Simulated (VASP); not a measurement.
H13ClO6: single point with PBE+D3(BJ)

The system is H13ClO6.

```
O H Cl
1.0
     6.13579    0.00000    0.00000
     0.00000    6.13579    0.00000
     0.00000    0.00000    6.13579
O H Cl
6 13 1
Direct
  0.80436 0.79235 0.61177
  0.55339 0.11853 0.84354
  0.78321 0.82628 0.18237
  0.56773 0.52005 0.38743
  0.28124 0.99127 0.47541
  0.96478 0.18553 0.66303
  0.69225 0.65833 0.54197
  0.85374 0.83992 0.46799
  0.45696 0.25043 0.87588
  0.50310 0.99904 0.74445
  0.72177 0.94591 0.09132
  0.90164 0.76559 0.08864
  0.62585 0.59836 0.25330
  0.53900 0.36874 0.36752
  0.26129 0.83329 0.51222
  0.15491 0.06712 0.53217
  0.05563 0.25900 0.76298
  0.80254 0.21137 0.69921
  0.93350 0.74294 0.70244
  0.12217 0.60701 0.89069
```

```yaml
Program: VASP 6.6.1
Task: single point
Functional: PBE
Dispersion: D3(BJ)
Potentials_or_basis: VASP PAW PBE potentials, release 64 (O, H, Cl)
Cutoff: 520 eV
k_mesh: 1 × 1 × 1
Occupations: fermi-dirac, width 0.02 eV
Spin: no spin polarisation
```

| Quantity | Value |
| --- | --- |
| Pressure | -0.9 GPa |
| Largest force | 3.322 eV/Å |
| Dispersion energy per atom | -0.037 eV |

Forces on the atoms (eV/Å):
```
O   -2.607 -1.548 -1.357
O    0.297  1.069  0.744
O   -0.152  0.531 -0.664
O    0.520  2.050  0.000
O    1.400 -1.941 -0.377
O   -2.571 -0.461 -1.101
H    1.050  0.353  0.880
H    0.292  0.788 -0.745
H    0.458 -2.217 -0.958
H   -0.801  1.577  0.402
H   -0.061 -0.407  0.390
H    0.238 -0.119  0.078
H   -0.381 -0.458  0.570
H   -0.032 -0.949 -0.114
H    0.135  1.230 -0.300
H   -0.976  0.296  0.333
H    0.433  1.406  1.285
H    1.906 -0.483  0.135
H    0.465 -0.793  0.609
Cl   0.388  0.076  0.190
```

Stress tensor (GPa, compression positive):
```
-0.74  0.09  0.02
 0.09 -2.71  0.16
 0.02  0.16  0.73
```

Levels at points of the mesh, in eV from the Fermi level:
```csv
k point,band 24,band 25,band 26,band 27,band 28,band 29,band 30,band 31,band 32,band 33
"(0.00, 0.00, 0.00)",-1.39,-1.15,-1.01,-0.71,-0.52,3.52,6.63,7.13,7.32,7.65
```

Run time: 30 s on 1 thread of Intel(R) Xeon(R) Processor (Emerald Rapids) (shared host), peak memory 0.3 GiB.

Caveat: the k points lie up to 1.02 Å⁻¹ apart, too coarse for converged energies, forces and pressures.
